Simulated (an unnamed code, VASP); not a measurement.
**Two plane-wave programs on AlN**

INCAR

```
PREC = Accurate ; ENCUT = 520
EDIFF = 1E-6 ; ISMEAR = 0
SIGMA = 0.1 ; LREAL = False
LASPH = True ; NELM = 60
ALGO = Normal ; ISIF = 2
LWAVE = False ; LCHARG = True
GGA = PE ; LELF = True
LVHAR = True ; NBANDS = 16
```

File KPOINTS:

```
Automatic mesh
0
Gamma
  6 6 2
```

POSCAR

```
AlN
1.0
    2.6923545806      0.0000000000      0.0000000000
    0.0000000000      2.6923545806      0.0000000000
    0.0000000000      0.0000000000     10.0065142590
Al N
2 2
Direct
    0.5000000000      0.5000000000      0.2500000000
    0.5000000000      0.5000000000      0.7500000000
    0.0000000000      0.0000000000      0.2500000000
    0.0000000000      0.0000000000      0.7500000000
```

Input for the unnamed code:

```yaml
crystal:
  lattice:
    - [2.6923545806, 0.0, 0.0]
    - [0.0, 2.6923545806, 0.0]
    - [0.0, 0.0, 10.006514259]
  atoms:
    - { symbol: Al, position: [0.5, 0.5, 0.25] }
    - { symbol: Al, position: [0.5, 0.5, 0.75] }
    - { symbol: "N", position: [0.0, 0.0, 0.25] }
    - { symbol: "N", position: [0.0, 0.0, 0.75] }
basis:
  ecutwfc: 420
kpoints:
  mp_grid: { grid: [6, 6, 2] }
hamiltonian:
  xc: pbe
scf:
  occupations: { method: gaussian, width: 0.1 }
  lower_state_search: "off"
output:
  forces: true
  stress: true
  eigenvalues: true
```

Alike in both runs: task single point; functional PBE; k mesh 6 × 6 × 2; occupations gaussian, width 0.1 eV; no spin polarisation.

|  | VASP | unnamed code |
| --- | --- | --- |
| version | VASP 6.6.1 | unnamed code |
| potentials or method | VASP PAW PBE potentials, release 64 (Al, N) | scalar-relativistic, plane waves, PAW |
| plane-wave cutoff (eV) | 520 | 420 |
| valence electrons in the cell | 16 | 16 |

|  | VASP | unnamed code | unnamed code less VASP |
| --- | --- | --- | --- |
| gap on the k mesh at the Fermi level (eV) | 0.93 | 0.93 | +0.001 |
| least direct gap on the mesh (eV) | 1.88 | 1.87 | -0.003 |
| pressure (GPa) | -0.1 | 0.0 | +0.09 |
| traceless stress, the component that is largest in VASP (GPa) | 0.10 | 0.06 | -0.040 |

Cost of the runs:

- unnamed code: 1 s of wall time on 1 thread of an Arm Neoverse V2, started by `dft run input.yaml --threads 1 --pin off --max-ram 2048MiB --backend cpu --events-out ev --progress --plain --runs-dir out`.

Each time is that of a single run on a shared host, so it is rough. A time includes anything else that the run computed. The unnamed code was a development build. These times show the scale of the cost.
